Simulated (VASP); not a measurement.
A run of VASP 6.6.1 is set up as follows.

File INCAR:

```
PREC = Accurate ; ENCUT = 500
EDIFF = 1E-6 ; ISMEAR = 0
SIGMA = 0.1 ; LREAL = False
LASPH = True ; NELM = 120
ALGO = Normal ; ISIF = 2
LWAVE = False ; LCHARG = False
GGA = PE ; NBANDS = 31
GGA_COMPAT = False
```

KPOINTS

```
regular mesh
0
Gamma
  6 6 2
```

File POSCAR:

```
Si2Ge
1.0
    3.9350038618      0.0000000000      0.0000000000
   -1.9675019309      3.4078133083      0.0000000000
    0.0000000000      0.0000000000      9.5974032119
Si Ge
4 2
Direct
    0.0000000000      0.0000000000      0.8764591776
    0.3333333333      0.6666666667      0.7979436085
    0.0000000000      0.0000000000      0.1235408224
    0.6666666667      0.3333333333      0.2020563915
    0.3333333333      0.6666666667      0.5460300278
    0.6666666667      0.3333333333      0.4539699722
```

Potentials or basis: VASP PAW PBE potentials, release 64 (Si, Ge_d).

Launch:

```bash
$ cat potpaw_PBE.64/Si/POTCAR potpaw_PBE.64/Ge_d/POTCAR > POTCAR
$ mpirun -np 1 vasp_std > vasp.out
```

Question: Predict the pressure.

Answer: 0.0 GPa.

Question: Estimate the band gap on the k mesh.

Answer: 0.51 eV (least direct gap 0.90 eV).

Question: Predict the largest force.

Answer: 0.026 eV/Å.

Forces on the atoms (eV/Å):
```
Si   0.000  0.000  0.026
Si   0.000  0.000 -0.021
Si   0.000  0.000 -0.026
Si   0.000  0.000  0.021
Ge   0.000  0.000 -0.015
Ge   0.000  0.000  0.015
```

A k mesh can miss the band edges.

The PBE single point behind this (6 atoms in its input) took 46 s (wall time) on one MPI rank of Intel Xeon (Emerald Rapids). The host was shared with other jobs.
